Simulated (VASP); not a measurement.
TiB2: single point with PBEsol

TiB2:

```xyz
3
Lattice="3.0259 0.0000 0.0000 -1.5130 2.6205 0.0000 0.0000 0.0000 3.2288" Properties=species:S:1:pos:R:3 pbc="T T T"
Ti    0.0000    0.0000    0.0000
B     0.0000    1.7470    1.6144
B     1.5130    0.8735    1.6144
```

- Program: VASP 6.6.1
- Task: single point
- Functional: PBEsol
- Potentials or basis: VASP PAW PBE potentials, release 64 (Ti_sv, B)
- Cutoff: 500 eV
- k mesh: 6 × 6 × 6
- Occupations: gaussian, width 0.1 eV
- Spin: no spin polarisation
- Dipole correction: no
- Further INCAR settings: ALGO = Normal; EDIFF = 1e-06; NBANDS = 16

* Pressure: -3.9 GPa
* Band gap on the k mesh: zero (bands 9 and 10 overlap by 0.40 eV)

Stress tensor (GPa, compression positive):
```
-2.21  0.00  0.00
 0.00 -2.21  0.00
 0.00  0.00 -7.33
```

Levels at points of the mesh, in eV from the Fermi level:
| k point | band 5 | band 6 | band 7 | band 8 | band 9 | band 10 | band 11 | band 12 | band 13 | band 14 |
| --- | --- | --- | --- | --- | --- | --- | --- | --- | --- | --- |
| (0.00, 0.00, 0.00) | -13.24 | -2.34 | -2.34 | -2.07 | -1.92 | 2.14 | 2.14 | 3.94 | 3.94 | 6.03 |
| (0.50, 0.00, 0.00) | -9.12 | -8.93 | -3.00 | -3.00 | -2.05 | 1.58 | 3.03 | 3.49 | 3.63 | 7.68 |
| (0.00, 0.00, 0.50) | -11.30 | -7.38 | -0.27 | -0.27 | 0.06 | 0.06 | 0.69 | 0.69 | 1.86 | 6.85 |
| (0.50, 0.00, 0.50) | -9.48 | -7.29 | -4.39 | -3.59 | -2.88 | 2.72 | 3.21 | 4.75 | 4.86 | 5.64 |

Run time: 21 s on 1 thread of Intel Xeon 8481C (shared host), peak memory 0.14 GiB.

Caveat: the k points lie up to 0.40 Å⁻¹ apart; the PAW data sets were made with another functional, which shifts forces and pressure a little.
